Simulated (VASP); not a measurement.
Wanted: the native input for a VASP 6.6.1 run.

* Task: electric field gradients
* Functional: PBE
* Potentials or basis: VASP PAW PBE potentials, release 64 (Cd)
* Cutoff: 400 eV
* k mesh: 18 × 18 × 8
* Occupations: fermi-dirac, width 0.15 eV
* Spin: no spin polarisation
* Dipole correction: no
* Further INCAR settings: ALGO = Normal; EDIFF = 1e-08; NBANDS = 19

The structure of Cd lies in POSCAR:

```
Cd
1.0
    3.0371246299      0.0000000000      0.0000000000
   -1.5185623150      2.6302270840      0.0000000000
    0.0000000000      0.0000000000      5.7330349886
Cd
2
Direct
    0.3333333333      0.6666666667      0.2500000000
    0.6666666667      0.3333333333      0.7500000000
```

These files were run (other wordings do the same):

INCAR

```
SYSTEM = Cd
PREC = Accurate ; ENCUT = 400
EDIFF = 1E-8 ; ISMEAR = -1
SIGMA = 0.15 ; LREAL = .FALSE.
LASPH = .TRUE. ; NELM = 120
ALGO = Normal ; ISIF = 2
LWAVE = .FALSE. ; LCHARG = .FALSE.
GGA = PE ; LEFG = .TRUE.
NBANDS = 19 ; GGA_COMPAT = .FALSE.
```

KPOINTS

```
Automatic mesh
0
G
  18 18 8
  0 0 0
```

Potentials or basis: VASP PAW PBE potentials, release 64 (Cd).

Run with:

```console
$ cat potpaw_PBE.64/Cd/POTCAR > POTCAR
$ mpirun -np 1 vasp_std > vasp.out
```

It gave:

```json
{"Pressure": "-0.6 GPa", "Band gap on the k mesh": "zero (bands 12 and 13 overlap by 4.22 eV)", "Largest electric field gradient by atom": "Cd +70.6 V/Å²"}
```

Caveat: without QUAD_EFG the Cq values of the log hold for a quadrupole moment of 1 mb, not for the nuclei.

Wall time 59 s on 1 thread of Intel Xeon 8481C (shared host), peak memory 0.21 GiB.
